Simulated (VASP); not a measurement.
Here is a VASP 6.6.1 calculation.

The input INCAR:

```
  ALGO = Normal
  EDIFF = 1E-6
  ENCUT = 520
  GGA = PE
  ISIF = 2
  ISMEAR = 0
  LASPH = T
  LCHARG = F
  LREAL = F
  LWAVE = F
  NBANDS = 16
  NELM = 60
  PREC = Accurate
  SIGMA = 0.15
```

File KPOINTS:

```
k-points
0
Gamma
  14 14 14
```

POSCAR

```
GaSb
1.0
    0.0000000000      2.9060500000      2.9060500000
    2.9060500000      0.0000000000      2.9060500000
    2.9060500000      2.9060500000      0.0000000000
Ga Sb
1 1
Direct
    0.0000000000      0.0000000000      0.0000000000
    0.7500000000      0.7500000000      0.7500000000
```

Potentials or basis: VASP PAW PBE potentials, release 64 (Ga_d, Sb).

Run with:

```console
$ cat potpaw_PBE.64/Ga_d/POTCAR potpaw_PBE.64/Sb/POTCAR > POTCAR
$ mpirun -np 1 vasp_std > vasp.out
```

(1) What does it give for the pressure?

(2) Estimate the band gap on the k mesh.

## Answers

(1) 14.6 GPa.

(2) 0.61 eV (least direct gap 1.20 eV).

Caveat: the cell differs from its parent crystal (strain -0.050 along x and y, -0.050 along z); the cell stands under pressure; semilocal functionals underestimate gaps, and a narrow one can read as zero; spin-orbit coupling is left out, which moves the levels of the heavy elements.

The PBE single point behind this (2 atoms in its input) took 34 s of wall time on one MPI rank of Intel Xeon 6975P-C (Granite Rapids). The host was shared with other jobs, which can slow a run.
